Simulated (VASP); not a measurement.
# Zn12S11F (a cell with a defect) in VASP: single point with PBE

Aim: the single point of Zn12S11F (a cell with a defect) with PBE.

All numbers are computed with VASP 6.6.1; they aren't measurements. Logs are shortened: lines on timing, memory, paths and dates and some standing lists are left out, and cuts for length are marked.

### 1 The cell of the first run

The cell holds a defect, 24 atoms: a = 6.621 Å, b = 6.621 Å, c = 12.520 Å, α = 90.00°, β = 90.00°, γ = 120.00°.

### 2 Single point, PBE

INCAR

```
SYSTEM = Zn12S11F
PREC = Accurate ; ENCUT = 520
EDIFF = 1E-6 ; ISMEAR = -1
SIGMA = 0.01 ; LREAL = Auto
LASPH = .True. ; NELM = 60
ALGO = Normal ; ISIF = 2
LWAVE = .False. ; LCHARG = .False.
GGA = PE ; NELECT = 216.0
NBANDS = 126
```

KPOINTS

```
Automatic mesh
0
Gamma
  3 3 2
  0 0 0
```

POSCAR

```
Zn12S11F
1.0
    5.7340500000      3.3105553110      0.0000000000
   -5.7340500000      3.3105553110      0.0000000000
    0.0000000000      0.0000000000     12.5200000000
Zn S F
12 11 1
Direct
   -0.0023204794     -0.0023204794     -0.0030972724
    0.3333333333      0.6689871460     -0.0030972724
    0.6689871460      0.3333333333     -0.0030972724
    0.0018792780      0.0018792780      0.5042701919
    0.3333333333      0.6647873886      0.5042701919
    0.6647873886      0.3333333333      0.5042701919
    0.3333333333      0.3333333333      0.2163196475
    0.6666666667      0.0000000000      0.2502759822
    0.0000000000      0.6666666667      0.2502759822
    0.3333333333      0.9979501954      0.7505793788
    0.6687164713      0.6687164713      0.7505793788
   -0.0020498046      0.3333333333      0.7505793788
   -0.0039728828     -0.0039728828      0.1875639820
    0.3333333333      0.6706395495      0.1875639820
    0.6706395495      0.3333333333      0.1875639820
    0.0033001855      0.0033001855      0.6874719539
    0.3333333333      0.6633664812      0.6874719539
    0.6633664812      0.3333333333      0.6874719539
    0.6666666667      0.0000000000      0.4373947207
    0.0000000000      0.6666666667      0.4373947207
    0.3333333333      1.0008850110      0.9375344425
    0.6657816556      0.6657816556      0.9375344425
    0.0008850110      0.3333333333      0.9375344425
    0.3333333333      0.3333333333      0.4653709164
```

Potentials or basis: VASP PAW PBE potentials, release 64 (Zn, S, F).

Command:

```console
$ cat potpaw_PBE.64/Zn/POTCAR potpaw_PBE.64/S/POTCAR potpaw_PBE.64/F/POTCAR > POTCAR
$ mpirun -np 1 vasp_std > vasp.out
```

OUTCAR:

```text
SYSTEM = Zn12S11F
   PREC = Accurate
   ENCUT = 520
   EDIFF = 1E-6
   ISMEAR = -1
   LREAL = Auto
   LASPH = .True.
   NELM = 60
   ISIF = 2
   GGA = PE
   NELECT = 216.0

 ion  position               nearest neighbor table
   1  0.998  0.998  0.997-  22 2.32  21 2.33  23 2.33  13 2.39
   2  0.333  0.669  0.997-  21 2.32  23 2.33  22 2.33  14 2.39
   3  0.669  0.333  0.997-  23 2.32  21 2.33  22 2.33  15 2.39
   4  0.002  0.002  0.504-  24 2.25  16 2.29  20 2.37  19 2.37
   5  0.333  0.665  0.504-  24 2.25  17 2.29  20 2.37  19 2.37
   6  0.665  0.333  0.504-  24 2.25  18 2.29  19 2.37  20 2.37
   7  0.333  0.333  0.216-  13 2.26  14 2.26  15 2.26
   8  0.667  0.000  0.250-  15 2.33  13 2.33  14 2.33  19 2.34
   9  0.000  0.667  0.250-  14 2.33  13 2.33  15 2.33  20 2.34
  10  0.333  0.998  0.751-  16 2.34  18 2.34  21 2.34  17 2.35
  11  0.669  0.669  0.751-  17 2.34  18 2.34  22 2.34  16 2.35
  12  0.998  0.333  0.751-  16 2.34  17 2.34  23 2.34  18 2.35
  13  0.996  0.996  0.188-   7 2.26   8 2.33   9 2.33   1 2.39
[... 8 lines left out ...]
  22  0.666  0.666  0.938-   1 2.32   2 2.33   3 2.33  11 2.34
  23  0.001  0.333  0.938-   3 2.32   2 2.33   1 2.33  12 2.34
  24  0.333  0.333  0.465-   4 2.25   5 2.25   6 2.25

  LATTYP: Found a hexagonal cell.
 ALAT       =     6.6211106221
 C/A-ratio  =     1.8909214352

  Lattice vectors:

 A1 = (   5.7340500000,   3.3105553110,   0.0000000000)
 A2 = (  -5.7340500000,   3.3105553110,   0.0000000000)
 A3 = (   0.0000000000,   0.0000000000,  12.5200000000)

Analysis of symmetry for initial positions (statically):
=====================================================================
 Subroutine PRICEL returns:
 Original cell was already a primitive cell.

 Routine SETGRP: Setting up the symmetry group for a
 hexagonal supercell.

 Subroutine GETGRP returns: Found  6 space group operations
 (whereof  2 operations were pure point group operations)
 out of a pool of 24 trial point group operations.

The static configuration has the point symmetry C_1h.
 The point group associated with its full space group is C_3v.

Analysis of symmetry for dynamics (positions and initial velocities):
=====================================================================
 Subroutine PRICEL returns:
 Original cell was already a primitive cell.

 Routine SETGRP: Setting up the symmetry group for a
 hexagonal supercell.

 Subroutine GETGRP returns: Found  6 space group operations
 (whereof  2 operations were pure point group operations)
 out of a pool of 24 trial point group operations.

The dynamic configuration has the point symmetry C_1h.
 The point group associated with its full space group is C_3v.

 Subroutine INISYM returns: Found  6 space group operations
 (whereof  2 operations are pure point group operations),
 and found     1 'primitive' translations

----------------------------------------------------------------------------------------

                                     Primitive cell

  volume of cell :     475.3316

  direct lattice vectors                    reciprocal lattice vectors
     5.734050000  3.310555311  0.000000000     0.087198403  0.151032064  0.000000000
    -5.734050000  3.310555311  0.000000000    -0.087198403  0.151032064  0.000000000
     0.000000000  0.000000000 12.520000000     0.000000000  0.000000000  0.079872204

  length of vectors
     6.621110622  6.621110622 12.520000000     0.174396805  0.174396805  0.079872204

  position of ions in fractional coordinates (direct lattice)
     0.997679521  0.997679521  0.996902728
     0.333333333  0.668987146  0.996902728
     0.668987146  0.333333333  0.996902728
     0.001879278  0.001879278  0.504270192
     0.333333333  0.664787389  0.504270192
     0.664787389  0.333333333  0.504270192
[... 16 lines left out ...]
     0.000885011  0.333333333  0.937534443
     0.333333333  0.333333333  0.465370916

  ion indices of the primitive-cell ions
   primitive index   ion index
                 1           1
                 2           2
                 3           3
                 4           4
                 5           5
                 6           6
[... 16 lines left out ...]
                23          23
                24          24

----------------------------------------------------------------------------------------

 KPOINTS: Automatic mesh

Automatic generation of k-mesh.
 Grid dimensions read from file:
 generate k-points for:    3    3    2

 Generating k-lattice:

  Cartesian coordinates                     Fractional coordinates (reciprocal lattice)
     0.029066134  0.050344021  0.000000000     0.333333333  0.000000000  0.000000000
    -0.029066134  0.050344021  0.000000000     0.000000000  0.333333333  0.000000000
     0.000000000  0.000000000  0.039936102     0.000000000  0.000000000  0.500000000

  Length of vectors
     0.058132268  0.058132268  0.039936102

  Shift w.r.t. Gamma in fractional coordinates (k-lattice)
     0.000000000  0.000000000  0.000000000

 Subroutine IBZKPT returns following result:
 ===========================================

 Found      6 irreducible k-points:

 Following reciprocal coordinates:
            Coordinates               Weight
  0.000000  0.000000  0.000000      1.000000
  0.333333  0.000000  0.000000      6.000000
  0.333333  0.333333  0.000000      2.000000
  0.000000  0.000000  0.500000      1.000000
  0.333333  0.000000  0.500000      6.000000
  0.333333  0.333333  0.500000      2.000000
   k-points           NKPTS =      6   k-points in BZ     NKDIM =      6   number of bands    NBANDS=    126
   number of dos      NEDOS =    301   number of ions     NIONS =     24
   total plane-waves  NPLWV = 240000
   dimension x,y,z NGX =    50 NGY =   50 NGZ =   96
   dimension x,y,z NGXF=   100 NGYF=  100 NGZF=  192
   ions per type =              12  11   1
   NGX,Y,Z   is equivalent  to a cutoff of  12.55, 12.55, 12.75 a.u.
   NGXF,Y,Z  is equivalent  to a cutoff of  25.11, 25.11, 25.49 a.u.
 SYSTEM =  Zn12S11F
   PREC   = accura    normal or accurate (medium, high low for compatibility)
   ISTART =      0    job   : 0-new  1-cont  2-samecut
   ICHARG =      2    charge: 1-file 2-atom 10-const
   ISPIN  =      1    spin polarized calculation?
   LNONCOLLINEAR =      F non collinear calculations
   LSORBIT =      F    spin-orbit coupling
   LASPH  =      T    aspherical Exc in radial PAW
   ENCUT  =  520.0 eV  38.22 Ry    6.18 a.u.  12.31 12.31 23.28*2*pi/ulx,y,z
   NELM   =     60;   NELMIN=  2; NELMDL= -5     # of ELM steps
   EDIFF  = 0.1E-05   stopping-criterion for ELM
   LREAL  =      T    real-space projection
   EDIFFG = 0.1E-04   stopping-criterion for IOM
   NSW    =      0    number of steps for IOM
   IBRION =     -1    ionic relax: 0-MD 1-quasi-New 2-CG
   NFREE  =      0    steps in history (QN), initial steepest desc. (CG)
   ISIF   =      2    stress and relaxation
   ISYM   =      2    0-nonsym 1-usesym 2-fastsym
   POTIM  = 0.5000    time-step for ionic-motion
   TEBEG  =    0.0;   TEEND  =   0.0 temperature during run
   PSTRESS=    0.0 pullay stress
   NELECT =     216.0000    total number of electrons
   NUPDOWN=      -1.0000    fix difference up-down
   EMIN   =  10.00;   EMAX   =-10.00  energy-range for DOS
   EFERMI =   0.00;   METHOD = LEGACY
   ISMEAR =    -1;   SIGMA  =   0.01  broadening in eV -4-tet -1-fermi 0-gaus
   EFERMI_NEDOS =   21; number of points for ismear=-14 and -15
   IALGO  =     38    algorithm
   IMIX   =      4    mixing-type and parameters
     AMIX     =   0.40;   BMIX     =  1.00
     AMIX_MAG =   1.60;   BMIX_MAG =  1.00
  volume/ion in A,a.u.               =      19.81       133.65
  Fermi-wavevector in a.u.,A,eV,Ry     =   1.258618  2.378443 21.553244  1.584119
  Thomas-Fermi vector in A             =   2.392218
   LORBIT       =      0    0 simple, 1 ext, 2 COOP (PROOUT), +10 PAW based schemes
   GGA     = PE    functional components
   LHFCALC =     F    Hartree Fock is set to
   AEXX    =    0.0000 exact exchange contribution
   IVDW    =     0    specifies the selected vdW correction
   LEPSILON=     F    determine dielectric tensor
   LRPA    =     F    only Hartree local field effects (RPA)
 non-spin polarized calculation
  energy-cutoff  :      520.00
  volume of cell :      475.33
 maximum number of plane-waves:     12850
 NGX is ok and might be reduce to    50
   NGX = 25   NGY = 25   NGZ = 47

 number of electron     216.0000004 magnetization

 Free energy of the ion-electron system (eV)
  ---------------------------------------------------
  ext. energy  EPLUGINS =         0.00000000
  ---------------------------------------------------
  free energy    TOTEN  =       -83.88071422 eV

  energy without entropy =      -83.88071422  energy(sigma->0) =      -83.88071422

 E-fermi :   2.0277     XC(G=0):  -9.4415

 val. band max:        1.7946417105   @ k =   0.0000   0.0000   0.0000
 cond. band min:       3.3309894686   @ k =   0.0000   0.0000   0.0000
 fundamental gap:      1.5363477582
 Fermi energy:         2.0277303334

 k-point     1 :       0.0000    0.0000    0.0000
  band No.  band energies     occupation
      1     -20.7846      2.00000
      2     -11.2817      2.00000
      3     -10.9345      2.00000
      4     -10.7802      2.00000
      5     -10.3871      2.00000
      6     -10.3180      2.00000
[... 112 lines left out ...]
    119       7.0760      0.00000
    120       7.1348      0.00000

 k-point     2 :       0.3333    0.0000    0.0000
  band No.  band energies     occupation
      1     -20.7844      2.00000
      2     -11.0674      2.00000
      3     -10.7508      2.00000
      4     -10.6626      2.00000
      5     -10.5623      2.00000
      6     -10.4374      2.00000
[... 112 lines left out ...]
    119       6.5279      0.00000
    120       6.8872      0.00000

 k-point     3 :       0.3333    0.3333    0.0000
  band No.  band energies     occupation
      1     -20.7844      2.00000
      2     -10.7691      2.00000
      3     -10.7691      2.00000
      4     -10.6640      2.00000
      5     -10.4938      2.00000
      6     -10.4938      2.00000
[... 112 lines left out ...]
    119       6.4590      0.00000
    120       6.4590      0.00000

 k-point     4 :       0.0000    0.0000    0.5000
  band No.  band energies     occupation
      1     -20.7847      2.00000
      2     -11.2340      2.00000
      3     -11.0817      2.00000
      4     -10.5962      2.00000
      5     -10.4723      2.00000
      6     -10.3177      2.00000
[... 112 lines left out ...]
    119       7.1870      0.00000
    120       7.1870      0.00000

 k-point     5 :       0.3333    0.0000    0.5000
  band No.  band energies     occupation
      1     -20.7845      2.00000
      2     -11.0247      2.00000
      3     -10.8879      2.00000
      4     -10.5802      2.00000
      5     -10.4879      2.00000
      6     -10.4617      2.00000
[... 112 lines left out ...]
    119       6.5373      0.00000
    120       6.6342      0.00000

 k-point     6 :       0.3333    0.3333    0.5000
  band No.  band energies     occupation
      1     -20.7844      2.00000
      2     -10.7440      2.00000
      3     -10.7440      2.00000
      4     -10.6623      2.00000
      5     -10.5841      2.00000
      6     -10.5841      2.00000
[... 112 lines left out ...]
    119       6.2379      0.00000
    120       6.2379      0.00000
 [bands above 120 left out]

------------------------ aborting loop because EDIFF is reached ----------------------------------------

  FORCE on cell =-STRESS in cart. coord.  units (eV):
  Direction    XX          YY          ZZ          XY          YZ          ZX
  --------------------------------------------------------------------------------------
  -------------------------------------------------------------------------------------
  Total       -5.6778121     -5.6778121     -3.2795767      0.0000000     -0.0000000      0.0000000
  in kB      -19.1379293    -19.1379293    -11.0543121      0.0000000     -0.0000000      0.0000000
  external PRESSURE =     -16.4433903 kB  Pullay stress =       0.0000000 kB

 VOLUME and BASIS-vectors are now :
 -----------------------------------------------------------------------------
  energy-cutoff  :      520.00
  volume of cell :      475.33
      direct lattice vectors                 reciprocal lattice vectors
     5.734050000  3.310555311  0.000000000     0.087198403  0.151032064  0.000000000
    -5.734050000  3.310555311  0.000000000    -0.087198403  0.151032064  0.000000000
     0.000000000  0.000000000 12.520000000     0.000000000  0.000000000  0.079872204

 POSITION                                       TOTAL-FORCE (eV/Angst)
 -----------------------------------------------------------------------------------
      0.00000      6.60575     12.48122         0.000000     -0.001261      0.006922
     -1.92466      3.31824     12.48122        -0.001092      0.000630      0.006922
      1.92466      3.31824     12.48122         0.001092      0.000630      0.006922
      0.00000      0.01244      6.31346         0.000000     -0.009382     -0.005251
     -1.90057      3.30433      6.31346        -0.008125      0.004691     -0.005251
      1.90057      3.30433      6.31346         0.008125      0.004691     -0.005251
[... 16 lines left out ...]
     -1.90628      1.10645     11.73793         0.002140      0.001235     -0.001495
      0.00000      2.20704      5.82644         0.000000     -0.000000     -0.001579
 -----------------------------------------------------------------------------------
    total drift:                                0.000000     -0.000242     -0.002367

  FREE ENERGIE OF THE ION-ELECTRON SYSTEM (eV)
  ---------------------------------------------------
  free  energy   TOTEN  =       -83.8807142241 eV

  energy  without entropy=      -83.8807142241  energy(sigma->0) =      -83.88071422
```

It took 16 min on 1 thread of Intel Xeon Platinum 8259CL at 2.50GHz (Skylake/Cascade Lake), shared host; peak memory 0.64 GiB.

Results:

- Free energy: -83.8807 eV
- Largest force: 0.019 eV/Å

Forces in eV/Å, atoms in the order of the input:
```
Zn   0.000 -0.001  0.007
Zn  -0.001  0.001  0.007
Zn   0.001  0.001  0.007
Zn   0.000 -0.009 -0.005
Zn  -0.008  0.005 -0.005
Zn   0.008  0.005 -0.005
Zn   0.000  0.000  0.016
Zn   0.000  0.000  0.009
Zn   0.000  0.000  0.009
Zn  -0.002  0.001  0.001
Zn   0.000 -0.002  0.001
Zn   0.002  0.001  0.001
S    0.000 -0.010 -0.016
S   -0.009  0.005 -0.016
S    0.009  0.005 -0.016
S    0.000  0.003  0.003
S    0.002 -0.001  0.003
S   -0.002 -0.001  0.003
S    0.000  0.000  0.002
S    0.000  0.000  0.002
S   -0.002  0.001 -0.001
S    0.000 -0.002 -0.001
S    0.002  0.001 -0.001
F    0.000  0.000 -0.002
```

Caveat: the cell carries a net charge on a neutralising background, which shifts energy and pressure; the cell is charged against a uniform background, so pressure and absolute levels hang on convention.
